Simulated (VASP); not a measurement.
A run of VASP 6.6.1 is set up as follows.

File INCAR:

```
SYSTEM = Ni
  ALGO = Normal
  EDIFF = 1E-6
  ENCUT = 520
  GGA = PE
  ISIF = 2
  ISMEAR = -1
  ISPIN = 2
  LASPH = .TRUE.
  LCHARG = .FALSE.
  LMAXMIX = 4
  LORBIT = 11
  LREAL = .FALSE.
  LWAVE = .FALSE.
  MAGMOM = 1
  NBANDS = 15
  NELM = 150
  PREC = Accurate
  SIGMA = 0.08
```

KPOINTS

```
k-points
0
G
  20 20 20
  0 0 0
```

POSCAR

```
Ni
1.0
    0.0000000000      1.6414142818      1.6414142818
    1.6414142818      0.0000000000      1.6414142818
    1.6414142818      1.6414142818      0.0000000000
Ni
1
Direct
    0.0000000000      0.0000000000      0.0000000000
```

Potentials or basis: VASP PAW PBE potentials, release 64 (Ni).

Launch:

```sh
$ cat potpaw_PBE.64/Ni/POTCAR > POTCAR
$ mpirun -np 1 vasp_std > vasp.out
```

Task: What does it give for the pressure?

Result: 67.7 GPa.

Task: What does it give for the net moment?

Result: 0.57 μB per cell.

Task: Predict the site moments.

Result: Ni +0.56 μB.

Caveat: the cell stands under pressure.

Cost: the PBE single point behind this took 46 s of wall time on one MPI rank of Intel Xeon Platinum 8488C (Sapphire Rapids). The host was shared, so the time is rough.
